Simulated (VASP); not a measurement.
Ti12Si: single point with PBE+D3(BJ)

System: Ti12Si, a slab with vacuum.

```
CELL_PARAMETERS angstrom
5.70996 0.00000 0.00000
-2.85498 4.94497 0.00000
0.00000 0.00000 21.59326
ATOMIC_POSITIONS crystal
Ti 0.33333 0.16667 0.18524
Ti 0.33333 0.66667 0.18524
Ti 0.83333 0.16667 0.18524
Ti 0.83333 0.66667 0.18524
Ti 0.16667 0.33333 0.28944
Ti 0.16667 0.83333 0.28944
Ti 0.66667 0.33333 0.28944
Ti 0.66667 0.83333 0.28944
Ti 0.00000 0.00000 0.39333
Ti 0.00000 0.50000 0.39333
Ti 0.50000 0.00000 0.39333
Ti 0.50000 0.50000 0.39333
Si 0.00000 0.00000 0.52300
```

```json
{
 "Program": "VASP 6.6.1",
 "Task": "single point",
 "Functional": "PBE",
 "Dispersion": "D3(BJ)",
 "Potentials or basis": "VASP PAW PBE potentials, release 64 (Ti_sv, Si)",
 "Cutoff": "520 eV",
 "k mesh": "6 × 6 × 1",
 "Occupations": "gaussian, width 0.1 eV",
 "Spin": "no spin polarisation"
}
```

| Item | Value |
| --- | --- |
| Largest force | 2.433 eV/Å |
| Band gap on the k mesh | zero (bands 74 and 75 overlap by 0.70 eV) |
| Dispersion energy per atom | -0.429 eV |

Forces on the atoms (eV/Å):
```
Ti  -0.011 -0.006  0.064
Ti   0.000  0.000  0.077
Ti   0.011 -0.006  0.064
Ti   0.000  0.013  0.064
Ti   0.000  0.128 -0.252
Ti   0.111 -0.064 -0.252
Ti   0.000  0.000 -0.178
Ti  -0.111 -0.064 -0.252
Ti   0.000  0.000  0.707
Ti   0.090  0.052  0.798
Ti   0.000 -0.103  0.798
Ti  -0.090  0.052  0.798
Si   0.000  0.000 -2.433
```

Levels at points of the mesh, in eV from the Fermi level:
| k point | band 69 | band 70 | band 71 | band 72 | band 73 | band 74 | band 75 | band 76 | band 77 | band 78 |
| --- | --- | --- | --- | --- | --- | --- | --- | --- | --- | --- |
| (0.00, 0.00, 0.00) | -0.09 | 0.04 | 0.04 | 0.33 | 0.46 | 0.51 | 0.51 | 0.72 | 0.74 | 0.74 |
| (0.50, 0.00, 0.00) | -0.52 | -0.48 | -0.45 | -0.36 | -0.33 | -0.27 | -0.18 | -0.03 | -0.01 | 0.01 |

It took 22 min on 1 thread of Intel(R) Xeon(R) 6975P-C (Granite Rapids), with other jobs on the host, peak memory 0.71 GiB.
